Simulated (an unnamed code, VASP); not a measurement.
BN: VASP beside the unnamed code

```
B N
1.0
     2.48226    0.00000    0.00000
    -1.24113    2.14970    0.00000
     0.00000    0.00000    6.87363
B N
2 2
Direct
  0.00000 0.00000 0.88154
  0.33333 0.66667 0.45397
  0.33333 0.66667 0.04182
  0.66667 0.33333 0.62268
```

Alike in both runs: task relaxation of cell and atoms; functional PBE; k mesh 6 × 6 × 4; occupations gaussian, width 0.1 eV; no spin polarisation.

```csv
,VASP,unnamed code
version,VASP 6.6.1,unnamed code
potentials or method,"VASP PAW PBE potentials, release 64 (B_h, N_h), cutoff 1330 eV","scalar-relativistic, plane waves, PAW"
valence electrons in the cell,16,16
```

```tsv
	VASP	unnamed code	unnamed code less VASP
gap on the k mesh at the Fermi level, each at its own relaxed structure (eV)	4.51	4.53	+0.015
relaxed volume (Å³/atom)	10.79	10.73	-0.062
relaxed length of the cell vector where the two differ most in proportion (Å)	7.901	7.855	-0.0456
```

The k mesh is coarse, so the values compare programs but aren't converged. Noted on VASP's run: the volume moved by over 15 %.

Cost of the runs:

- unnamed code: 23 s of wall time on 1 thread of an Intel Xeon at 2.7 GHz, started by `dft run input.yaml --threads 1 --pin off --max-ram 2560MiB --backend cpu --events-out ev --progress --plain --runs-dir out`.

Each run was timed once on a shared host, so it is rough. The unnamed code's time covers its whole relaxation, of 17 steps. The unnamed code was a development build. These times show the scale of the cost.
